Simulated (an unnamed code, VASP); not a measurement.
# LiBH3 in VASP and in the unnamed code

```xyz
10
Lattice="3.8412 -2.7576 -1.0177 3.8412 2.7576 -1.0177 -1.0177 0.0000 3.7696" Properties=species:S:1:pos:R:3 pbc="T T T"
Li    4.4313    0.0000   -0.3139
Li    0.5904    0.0000    0.7041
B     1.0886   -1.3789    2.9345
B     1.0886    1.3789    2.9345
H     1.5762    0.0000   -0.8005
H     2.9536   -1.3788    0.0530
H     1.6311   -1.3789    1.8358
H     5.4177    0.0000   -1.8182
H     2.9536    1.3788    0.0530
H     1.6311    1.3789    1.8358
```

Alike in both runs: functional PBE; k mesh 4 × 4 × 6; occupations gaussian, width 0.1 eV; no spin polarisation.

The unnamed code relaxed the structure, and its values are those at the end. VASP's run is a single point on that final structure, the one shown.

|  | VASP | unnamed code |
| --- | --- | --- |
| version | VASP 6.6.1 | unnamed code |
| potentials or method | VASP PAW PBE potentials, release 64 (Li_sv, B, H) | scalar-relativistic, plane waves, PAW |
| plane-wave cutoff (eV) | 520 | 420 |
| valence electrons in the cell | 18 | 18 |

|  | VASP | unnamed code | unnamed code less VASP |
| --- | --- | --- | --- |
| gap on the k mesh at the Fermi level (eV) | none | none | - |
| rms of the force components (eV/Å) | 0.006 | 0.003 | -0.0026 |

A gap of «none» marks a metal or a gap that the smearing closes.

The k mesh is coarse, so the values compare programs but aren't converged. Noted on VASP's run: the cutoff is under 1.25 times that of the potentials, so the pressure is a little rough.

Time and hardware:

|  | VASP | unnamed code |
| --- | --- | --- |
| wall time | not given | 266 s |
| run on | 1 core | 1 thread |
| processor | Intel Xeon Platinum 8488C (Sapphire Rapids) | AMD EPYC (Zen 3) |
| launch command | `mpirun -np 1 vasp_std > vasp.out` | `dft run input.yaml --threads 1 --pin off --max-ram 2560MiB --backend cpu --events-out ev --progress --plain --runs-dir out` |

Each run was timed once on a host shared with other jobs, which can slow it. The unnamed code's time covers its whole relaxation, of 24 steps. The unnamed code was a development build.
